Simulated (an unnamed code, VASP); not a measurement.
## PtS2 in VASP and in the unnamed code

```
Pt S
1.0
     3.50262    0.00000    0.00000
    -1.75131    3.03336    0.00000
     0.00000    0.00000   29.68496
Pt S
1 2
Direct
  0.00000 0.00000 0.30318
  0.33333 0.66667 0.34559
  0.66667 0.33333 0.26078
```

Change from the starting cell: hydrostatic strain -1.0%.

Alike in both runs: task single point; functional PBE; k mesh 12 × 12 × 1; occupations fermi-dirac, width 0.02 eV; no spin polarisation.

|  | VASP | unnamed code |
| --- | --- | --- |
| version | VASP 6.6.1 | unnamed code |
| potentials or method | VASP PAW PBE potentials, release 64 (Pt, S) | plane waves, PAW |
| plane-wave cutoff (eV) | 520 | 420 |
| valence electrons in the cell | 22 | 30 |

VASP gave:

```
gap on the k mesh at the Fermi level (eV) : 1.86
rms of the force components (eV/Å)        : 0.047
```

Q: Which values does the unnamed code return?

A: gap on the k mesh at the Fermi level (eV): 1.86; rms of the force components (eV/Å): 0.066.

Atom by atom the forces differ by 0.019 eV/Å (rms over components). The functional is the same, so the differences come from potentials, cutoffs and numerics. VASP's potentials hold 22 valence electrons a cell and the unnamed code's 30, so a difference there can come from the potentials and not from the codes.

Spin-orbit coupling is off throughout.

Time and hardware:

|  | VASP | unnamed code |
| --- | --- | --- |
| wall time | not given | 3.5 s |
| run on | 1 core | 2 threads |
| processor | AMD EPYC 9R45 (Zen 5) | AMD EPYC 7R13 (Zen 3) |
| launch command | `mpirun -np 1 vasp_std > vasp.out` | `dft run input.yaml --threads 2 --pin off --max-ram 20275MiB --backend cpu --events-out ev --progress --plain --runs-dir out` |

Each run was timed once on a host shared with other jobs, which can slow it. A run may also have computed things that aren't shown. The unnamed code was a development build.
